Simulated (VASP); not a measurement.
# Al15CuN15 (a cell with a defect) in VASP: a series of runs

Runs on Al15CuN15 (a cell with a defect). Level: PBE. Tasks: single point.

All numbers are computed with VASP 6.6.1; they aren't measurements. Logs are shortened: lines on timing, memory, paths and dates and some standing lists are left out, and cuts for length are marked.

### 1 The cell of the first run

The cell holds a defect, 31 atoms: a = 6.260 Å, b = 6.260 Å, c = 10.036 Å, α = 90.00°, β = 90.00°, γ = 120.00°.

### 2 Single point, PBE

The input, INCAR:

```
SYSTEM = Al15CuN15
  PREC = Accurate
  ENCUT = 520
  EDIFF = 1E-6
  ISMEAR = -1
  SIGMA = 0.01
  LREAL = Auto
  LASPH = .True.
  NELM = 120
  ALGO = Normal
  ISIF = 2
  LWAVE = .False.
  LCHARG = .True.
  GGA = PE
  LELF = .True.
  LVHAR = .True.
  NBANDS = 86
  NELECT = 132.0
  GGA_COMPAT = .False.
```

The input, KPOINTS:

```
regular mesh
0
Gamma
  1 1 1
  0 0 0
```

The input, POSCAR:

```
Al15CuN15
1.0
    6.2604124029      0.0000000578      0.0000000000
   -3.1302062515      5.4216761502      0.0000000000
    0.0000000000      0.0000000000     10.0361163407
Al Cu N
15 1 15
Direct
    0.3257085523      0.1733847677      0.2566168568
    0.3330388915      0.1663405544      0.7488129495
    0.1647969000      0.3347974001      0.9967088192
    0.3307027142      0.6681825924      0.2547710976
    0.1617420236      0.8297214991      0.5007807047
    0.3311961371      0.6596646698      0.7465150446
    0.1662337047      0.8356584624      1.0020215986
    0.8310303611      0.1684797502      0.2546796223
    0.6691903305      0.3375945035      0.5005089461
    0.8389503757      0.1679030716      0.7463825285
    0.6637548740      0.3332672218      1.0018716799
    0.8294917416      0.6689733991      0.2528240700
    0.6633539379      0.8366347958      0.4997431107
    0.8326860620      0.6670359737      0.7502441112
    0.6643534050      0.8353359928      1.0000825847
    0.2142834020      0.2863714778      0.4844735276
    0.1630092246      0.3366622199      0.1862646468
    0.3320403481      0.1675115724      0.9412282302
    0.1700013268      0.3279172763      0.6972082813
    0.3358164538      0.6791939679      0.4393973260
    0.1643994405      0.8365934207      0.1928743716
    0.3309053035      0.6712612961      0.9397499791
    0.1674534831      0.8304084368      0.6909596952
    0.8200996386      0.1637673958      0.4392625610
    0.6615385823      0.3333605326      0.1928844934
    0.8286996903      0.1689898818      0.9396838093
    0.6694073688      0.3327356003      0.6908068857
    0.8308625004      0.6688177790      0.4414958535
    0.6652280723      0.8336663129      0.1890978494
    0.8309880689      0.6686413731      0.9411220888
    0.6676470978      0.8313270463      0.6914972838
```

Potentials or basis: VASP PAW PBE potentials, release 64 (Al, Cu, N).

Launch:

```sh
cat potpaw_PBE.64/Al/POTCAR potpaw_PBE.64/Cu/POTCAR potpaw_PBE.64/N/POTCAR > POTCAR
mpirun -np 1 vasp_gam > vasp.out
```

OUTCAR:

```text
SYSTEM = Al15CuN15
   PREC = Accurate
   ENCUT = 520
   EDIFF = 1E-6
   ISMEAR = -1
   LREAL = Auto
   LASPH = .True.
   NELM = 120
   ISIF = 2
   GGA = PE
   NELECT = 132.0

 ion  position               nearest neighbor table
   1  0.326  0.173  0.257-  17 1.90  25 1.93  21 1.94  16 2.59   9 3.08   5 3.08   8 3.08   4 3.08
                            12 3.13  12 3.13   3 3.14   7 3.14  11 3.15   4 3.18   8 3.18
   2  0.333  0.166  0.749-  19 1.83  23 1.91  27 1.91  18 1.93  16 2.95   3 3.09   5 3.09   9 3.09
                             6 3.09  10 3.10  11 3.11   7 3.11  14 3.13  14 3.13  10 3.16   6 3.17
   3  0.165  0.335  0.997-  18 1.90  17 1.90  26 1.91  22 1.91   6 3.07  10 3.07   2 3.09  11 3.13
                             7 3.13  15 3.13  15 3.13   7 3.13  11 3.13   1 3.14   4 3.16   8 3.16
   4  0.331  0.668  0.255-  20 1.85  21 1.92  17 1.92  29 1.93  13 3.05   5 3.05   1 3.08   7 3.11
                            12 3.12   8 3.13  15 3.13   8 3.13  12 3.14   3 3.16   1 3.18
   5  0.162  0.830  0.501-  20 1.87  28 1.89  23 1.91  16 2.71   4 3.05  12 3.07  14 3.07   6 3.08
                             1 3.08   9 3.08   2 3.09  13 3.12  13 3.14   9 3.18
   6  0.331  0.660  0.747-  19 1.87  23 1.90  31 1.91  22 1.94  13 3.06   3 3.07   5 3.08  10 3.08
                             2 3.09  14 3.12  15 3.12  14 3.14   7 3.16   2 3.17  10 3.18
   7  0.166  0.836  0.002-  22 1.89  18 1.90  21 1.92  30 1.92  14 3.11  12 3.11   2 3.11   4 3.11
                            11 3.11  15 3.12   3 3.13   3 3.13  15 3.14   1 3.14  11 3.15   6 3.16
   8  0.831  0.168  0.255-  24 1.85  25 1.92  17 1.93  29 1.93  13 3.05   9 3.05   1 3.08  11 3.11
                            12 3.12   4 3.13  15 3.13   4 3.13  12 3.14   3 3.16   1 3.18
   9  0.669  0.338  0.501-  24 1.87  28 1.89  27 1.91  16 2.71   8 3.05  12 3.07   1 3.08  14 3.08
                            10 3.08   5 3.08   2 3.09  13 3.12  13 3.14   5 3.18
  10  0.839  0.168  0.746-  19 1.86  27 1.90  31 1.91  26 1.94  13 3.06   3 3.07   9 3.08   6 3.08
                             2 3.10  14 3.12  15 3.12  14 3.14  11 3.16   2 3.16   6 3.18
  11  0.664  0.333  0.002-  26 1.89  18 1.90  25 1.92  30 1.92  14 3.11  12 3.11   2 3.11   8 3.11
                             7 3.11  15 3.12   3 3.13   3 3.13  15 3.14   7 3.15   1 3.15  10 3.16
  12  0.829  0.669  0.253-  28 1.89  29 1.89  21 1.91  25 1.92   9 3.07  13 3.07   5 3.07  11 3.11
                            15 3.11   7 3.11   4 3.12   8 3.12   1 3.13   1 3.13   8 3.14   4 3.14
  13  0.663  0.837  0.500-  24 1.88  20 1.88  28 1.91  31 1.93   8 3.05   4 3.05  10 3.06   6 3.06
                            12 3.07  14 3.11   9 3.12   5 3.12   5 3.14   9 3.14
  14  0.833  0.667  0.750-  31 1.88  27 1.91  23 1.91  30 1.92   5 3.07   9 3.08  15 3.10  11 3.11
                             7 3.11  13 3.11  10 3.12   6 3.12   2 3.13   2 3.13   6 3.14  10 3.14
  15  0.664  0.835  0.000-  29 1.90  30 1.90  22 1.91  26 1.91  14 3.10  12 3.11  11 3.12   7 3.12
                            10 3.12   6 3.12   8 3.13   3 3.13   3 3.13   4 3.13   7 3.14  11 3.14
  16  0.214  0.286  0.484-  19 2.19  20 2.23  24 2.23   1 2.59   9 2.71   5 2.71   2 2.95
  17  0.163  0.337  0.186-   3 1.90   1 1.90   4 1.92   8 1.93
  18  0.332  0.168  0.941-   3 1.90  11 1.90   7 1.90   2 1.93
  19  0.170  0.328  0.697-   2 1.83  10 1.86   6 1.87  16 2.19
  20  0.336  0.679  0.439-   4 1.85   5 1.87  13 1.88  16 2.23
  21  0.164  0.837  0.193-  12 1.91   7 1.92   4 1.92   1 1.94
  22  0.331  0.671  0.940-   7 1.89  15 1.91   3 1.91   6 1.94
  23  0.167  0.830  0.691-   6 1.90   5 1.91  14 1.91   2 1.91
  24  0.820  0.164  0.439-   8 1.85   9 1.87  13 1.88  16 2.23
  25  0.662  0.333  0.193-   8 1.92  12 1.92  11 1.92   1 1.93
  26  0.829  0.169  0.940-  11 1.89  15 1.91   3 1.91  10 1.94
  27  0.669  0.333  0.691-  10 1.90  14 1.91   9 1.91   2 1.91
  28  0.831  0.669  0.441-   5 1.89   9 1.89  12 1.89  13 1.91
  29  0.665  0.834  0.189-  12 1.89  15 1.90   4 1.93   8 1.93
  30  0.831  0.669  0.941-  15 1.90  14 1.92   7 1.92  11 1.92
  31  0.668  0.831  0.691-  14 1.88   6 1.91  10 1.91  13 1.93

  LATTYP: Found a hexagonal cell.
 ALAT       =     6.2604124029
 C/A-ratio  =     1.6031078617

  Lattice vectors:

 A1 = (   6.2604124029,   0.0000000578,   0.0000000000)
 A2 = (  -3.1302062515,   5.4216761502,   0.0000000000)
 A3 = (   0.0000000000,   0.0000000000,  10.0361163407)

Analysis of symmetry for initial positions (statically):
=====================================================================
 Subroutine PRICEL returns:
 Original cell was already a primitive cell.

 Routine SETGRP: Setting up the symmetry group for a
 hexagonal supercell.

 Subroutine GETGRP returns: Found  1 space group operations
 (whereof  1 operations were pure point group operations)
 out of a pool of 24 trial point group operations.

The static configuration has the point symmetry C_1 .

Analysis of symmetry for dynamics (positions and initial velocities):
=====================================================================
[... 106 lines left out ...]

  Cartesian coordinates                     Fractional coordinates (reciprocal lattice)
     0.159733885  0.092222403  0.000000000     1.000000000  0.000000000  0.000000000
    -0.000000002  0.184444804  0.000000000     0.000000000  1.000000000  0.000000000
     0.000000000  0.000000000  0.099640136     0.000000000  0.000000000  1.000000000

  Length of vectors
     0.184444804  0.184444804  0.099640136

  Shift w.r.t. Gamma in fractional coordinates (k-lattice)
     0.000000000  0.000000000  0.000000000

 Subroutine IBZKPT returns following result:
 ===========================================

 Found      1 irreducible k-points:

 Following reciprocal coordinates:
            Coordinates               Weight
  0.000000  0.000000  0.000000      1.000000
   k-points           NKPTS =      1   k-points in BZ     NKDIM =      1   number of bands    NBANDS=     86
   number of dos      NEDOS =    301   number of ions     NIONS =     31
   total plane-waves  NPLWV = 184320
   dimension x,y,z NGX =    48 NGY =   48 NGZ =   80
   dimension x,y,z NGXF=    96 NGYF=   96 NGZF=  160
   ions per type =              15   1  15
   NGX,Y,Z   is equivalent  to a cutoff of  12.75, 12.75, 13.25 a.u.
   NGXF,Y,Z  is equivalent  to a cutoff of  25.49, 25.49, 26.50 a.u.
 SYSTEM =  Al15CuN15
   PREC   = accura    normal or accurate (medium, high low for compatibility)
   ISTART =      0    job   : 0-new  1-cont  2-samecut
   ICHARG =      2    charge: 1-file 2-atom 10-const
   ISPIN  =      1    spin polarized calculation?
   LNONCOLLINEAR =      F non collinear calculations
   LSORBIT =      F    spin-orbit coupling
   LASPH  =      T    aspherical Exc in radial PAW
   ENCUT  =  520.0 eV  38.22 Ry    6.18 a.u.  11.64 11.64 18.66*2*pi/ulx,y,z
   NELM   =    120;   NELMIN=  2; NELMDL= -5     # of ELM steps
   EDIFF  = 0.1E-05   stopping-criterion for ELM
   LREAL  =      T    real-space projection
   EDIFFG = 0.1E-04   stopping-criterion for IOM
   NSW    =      0    number of steps for IOM
   IBRION =     -1    ionic relax: 0-MD 1-quasi-New 2-CG
   NFREE  =      0    steps in history (QN), initial steepest desc. (CG)
   ISIF   =      2    stress and relaxation
   ISYM   =      2    0-nonsym 1-usesym 2-fastsym
   POTIM  = 0.5000    time-step for ionic-motion
   TEBEG  =    0.0;   TEEND  =   0.0 temperature during run
   PSTRESS=    0.0 pullay stress
   NELECT =     132.0000    total number of electrons
   NUPDOWN=      -1.0000    fix difference up-down
   EMIN   =  10.00;   EMAX   =-10.00  energy-range for DOS
   EFERMI =   0.00;   METHOD = LEGACY
   ISMEAR =    -1;   SIGMA  =   0.01  broadening in eV -4-tet -1-fermi 0-gaus
   EFERMI_NEDOS =   21; number of points for ismear=-14 and -15
   IALGO  =     38    algorithm
   IMIX   =      4    mixing-type and parameters
     AMIX     =   0.40;   BMIX     =  1.00
     AMIX_MAG =   1.60;   BMIX_MAG =  1.00
  volume/ion in A,a.u.               =      10.99        74.15
  Fermi-wavevector in a.u.,A,eV,Ry     =   1.193527  2.255438 19.381575  1.424506
  Thomas-Fermi vector in A             =   2.329539
   LORBIT       =      0    0 simple, 1 ext, 2 COOP (PROOUT), +10 PAW based schemes
   GGA     = PE    functional components
   LHFCALC =     F    Hartree Fock is set to
   AEXX    =    0.0000 exact exchange contribution
   IVDW    =     0    specifies the selected vdW correction
   LEPSILON=     F    determine dielectric tensor
   LRPA    =     F    only Hartree local field effects (RPA)
 non-spin polarized calculation
  energy-cutoff  :      520.00
  volume of cell :      340.65
 maximum number of plane-waves:      4582
 NGX is ok and might be reduce to    48

 number of electron     131.9999999 magnetization

 Free energy of the ion-electron system (eV)
  ---------------------------------------------------
  ext. energy  EPLUGINS =         0.00000000
  ---------------------------------------------------
  free energy    TOTEN  =      -207.98708787 eV

  energy without entropy =     -207.98708787  energy(sigma->0) =     -207.98708787

 E-fermi :   7.0754     XC(G=0): -10.7800

 val. band max:        6.7850400989   @ k =   0.0000   0.0000   0.0000
 cond. band min:       9.7173460716   @ k =   0.0000   0.0000   0.0000
 fundamental gap:      2.9323059727
 Fermi energy:         7.0754098297

 k-point     1 :       0.0000    0.0000    0.0000
  band No.  band energies     occupation
      1      -9.1725      2.00000
      2      -8.3576      2.00000
      3      -8.2101      2.00000
      4      -7.3015      2.00000
      5      -7.2939      2.00000
      6      -7.2549      2.00000
[... 70 lines left out ...]
     77      11.7069      0.00000
     78      11.8078      0.00000
 [bands above 78 left out]

------------------------ aborting loop because EDIFF is reached ----------------------------------------

  FORCE on cell =-STRESS in cart. coord.  units (eV):
  Direction    XX          YY          ZZ          XY          YZ          ZX
  --------------------------------------------------------------------------------------
  -------------------------------------------------------------------------------------
  Total       13.2931773     15.4411090     -1.9435353      2.0368432     -1.8685928      3.2296289
  in kB       62.5226207     72.6251203     -9.1411497      9.5800102     -8.7886680     15.1901129
  external PRESSURE =      42.0021971 kB  Pullay stress =       0.0000000 kB

 VOLUME and BASIS-vectors are now :
 -----------------------------------------------------------------------------
  energy-cutoff  :      520.00
  volume of cell :      340.65
      direct lattice vectors                 reciprocal lattice vectors
     6.260412403  0.000000058  0.000000000     0.159733885  0.092222403  0.000000000
    -3.130206252  5.421676150  0.000000000    -0.000000002  0.184444804  0.000000000
     0.000000000  0.000000000 10.036116341     0.000000000  0.000000000  0.099640136

 POSITION                                       TOTAL-FORCE (eV/Angst)
 -----------------------------------------------------------------------------------
      1.49634      0.94004      2.57544         0.050509     -0.058711     -0.763773
      1.56428      0.90184      7.51517         0.002062      0.006214     -0.267954
     -0.01629      1.81516     10.00309        -0.170311      0.108419     -0.474417
     -0.02121      3.62267      2.55691         0.085485     -0.052407     -0.628508
     -1.58463      4.49848      5.02589         0.211585     -0.340976      0.143617
      0.00854      3.57649      7.49211         0.078366     -0.166456     -0.385455
[... 23 lines left out ...]
      3.10934      3.62516      9.44521         0.262988     -0.160377      0.442480
      1.57752      4.50719      6.93995        -0.192427      0.116616      0.208903
 -----------------------------------------------------------------------------------
    total drift:                               -0.008466      0.002817      0.003842

  FREE ENERGIE OF THE ION-ELECTRON SYSTEM (eV)
  ---------------------------------------------------
  free  energy   TOTEN  =      -207.9870878717 eV

  energy  without entropy=     -207.9870878717  energy(sigma->0) =     -207.98708787
```

Wall time 2.4 min (1 thread of Intel Xeon 8481C, shared host); peak memory 0.42 GiB.

Results:

```
Free energy   : -207.9871 eV
Largest force : 1.012 eV/Å
```

Forces in eV/Å, atoms in the order of the input:
```
Al   0.051 -0.059 -0.764
Al   0.002  0.006 -0.268
Al  -0.170  0.108 -0.474
Al   0.085 -0.052 -0.629
Al   0.212 -0.341  0.144
Al   0.078 -0.166 -0.385
Al  -0.064  0.080 -0.469
Al   0.100 -0.066 -0.626
Al   0.412  0.002  0.166
Al   0.192  0.006 -0.366
Al  -0.091  0.007 -0.453
Al   0.084 -0.048 -0.758
Al  -0.204  0.094 -0.210
Al   0.192 -0.106 -0.377
Al  -0.157  0.092 -0.411
Cu   0.010 -0.027  0.168
N   -0.243  0.117  0.280
N    0.230 -0.138  0.400
N   -0.050  0.095  1.007
N    0.242  0.616  0.189
N   -0.168  0.214  0.464
N    0.120 -0.216  0.397
N   -0.192  0.108  0.304
N   -0.410 -0.508  0.190
N   -0.246  0.120  0.450
N    0.211 -0.020  0.406
N   -0.219  0.071  0.311
N   -0.055  0.023  0.195
N   -0.021  0.029  0.467
N    0.263 -0.160  0.442
N   -0.192  0.117  0.209
```

Levels at points of the mesh, in eV from the Fermi level:
```
           k point  band 63  band 64  band 65  band 66  band 67  band 68  band 69  band 70
(0.00, 0.00, 0.00)    -1.24    -1.22    -0.56    -0.29     2.64     3.17     3.52     3.71
```

Caveat: the k points lie up to 1.16 Å⁻¹ apart, too coarse for converged energies, forces and pressures; the cell carries a net charge on a neutralising background, which shifts energy and pressure; the cell is charged against a uniform background, so pressure and absolute levels hang on convention.

(Continued in part 2 of 3.)
